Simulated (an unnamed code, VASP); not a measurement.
## One calculation of FeS2, two programs

File POSCAR:

```
FeS2
1.0
    4.4308093685      0.0000000000      0.0000000000
    0.0000000000      5.4005596105      0.0000000000
    0.0000000000      0.0000000000      3.3792368070
Fe S
2 4
Direct
    0.5000000000      0.5000000000      0.5000000000
    0.0000000000      0.0000000000      0.0000000000
    0.2990463062      0.8778422774      0.5000000000
    0.7009536938      0.1221577226      0.5000000000
    0.2009536938      0.3778422774      0.0000000000
    0.7990463062      0.6221577226      0.0000000000
```

The input INCAR.step1:

```
SYSTEM = FeS2
ALGO = Normal
EDIFF = 1E-5
ENCUT = 660
GGA = PE
GGA_COMPAT = .FALSE.
ISMEAR = 0
LASPH = .TRUE.
LCHARG = .FALSE.
LREAL = .FALSE.
LWAVE = .TRUE.
NBANDS = 29
NELM = 120
PREC = Accurate
SIGMA = 0.01
```

File INCAR.step2:

```
SYSTEM = FeS2
ALGO = Normal
EDIFF = 1E-6
ENCUT = 660
GGA_COMPAT = .FALSE.
ISIF = 2
ISMEAR = 0
ISTART = 1
LASPH = .TRUE.
LCHARG = .TRUE.
LELF = .TRUE.
LMIXTAU = .TRUE.
LREAL = .FALSE.
LVHAR = .TRUE.
LWAVE = .FALSE.
METAGGA = R2SCAN
NBANDS = 29
NELM = 120
PREC = Accurate
SIGMA = 0.01
```

File KPOINTS:

```
k-points
0
G
  6 6 8
  0 0 0
```

Input for the unnamed code:

```yaml
crystal:
  lattice:
    - [4.4308093685, 0.0, 0.0]
    - [0.0, 5.4005596105, 0.0]
    - [0.0, 0.0, 3.379236807]
  atoms:
    - { symbol: Fe, position: [0.5, 0.5, 0.5] }
    - { symbol: Fe, position: [0.0, 0.0, 0.0] }
    - { symbol: S, position: [0.2990463062, 0.8778422774, 0.5] }
    - { symbol: S, position: [0.7009536938, 0.1221577226, 0.5] }
    - { symbol: S, position: [0.2009536938, 0.3778422774, 0.0] }
    - { symbol: S, position: [0.7990463062, 0.6221577226, 0.0] }
kpoints:
  mp_grid: { grid: [6, 6, 8] }
  band_path:
    path:
      - [0.0, 0.0, 0.0]
      - [0.5, 0.0, 0.0]
      - [0.5, 0.5, 0.0]
      - [0.0, 0.5, 0.0]
      - [0.0, 0.0, 0.5]
      - [0.5, 0.0, 0.5]
      - [0.5, 0.5, 0.5]
      - [0.0, 0.5, 0.5]
      - [0.0, 0.5, 0.35]
      - [0.414062, 0.0, 0.0]
    npoints: 1
hamiltonian:
  xc: r2scan
scf:
  occupations: { method: fixed }
  n_extra_bands: 5
output:
  forces: true
  stress: true
  eigenvalues: true
```

Alike in both runs: task single point; functional r2SCAN; k mesh 6 × 6 × 8; no spin polarisation.

```csv
,VASP,unnamed code
version,VASP 6.6.1,unnamed code
potentials or method,"VASP PAW PBE potentials, release 64 (Fe, S)","plane waves, PAW"
plane-wave cutoff (eV),660,500
occupations,"gaussian, width 0.01 eV",fixed
valence electrons in the cell,40,56
```

```csv
,VASP,unnamed code,unnamed code less VASP
gap on the k mesh at the Fermi level (eV),1.41,1.44,+0.038
pressure (GPa),0.0,0.0,+0.03
"traceless stress, the component that is largest in VASP (GPa)",-0.17,0.00,+0.175
rms of the force components (eV/Å),0.033,0.000,-0.0326
```

VASP's potentials were made for PBE, not for r2SCAN. Atom by atom the forces differ by 0.033 eV/Å (rms over components). VASP's potentials hold 40 valence electrons a cell and the unnamed code's 56, so a difference there can come from the potentials and not from the codes.

How long it took:

|  | unnamed code | VASP |
| --- | --- | --- |
| wall time | 9.3 s | not given |
| run on | 4 threads | 1 core |
| processor | Intel Xeon Platinum 8488C (Sapphire Rapids) | virtual AMD Turin |
| launch command | `dft run input.yaml --threads 4 --pin off --max-ram 4608MiB --backend cpu --events-out ev --progress --plain --runs-dir out` | `mpirun -np 1 vasp_std > vasp.out` |

Each time is that of a single run on a shared host, so it is rough. A run may also have computed things that aren't shown. The unnamed code was a development build.
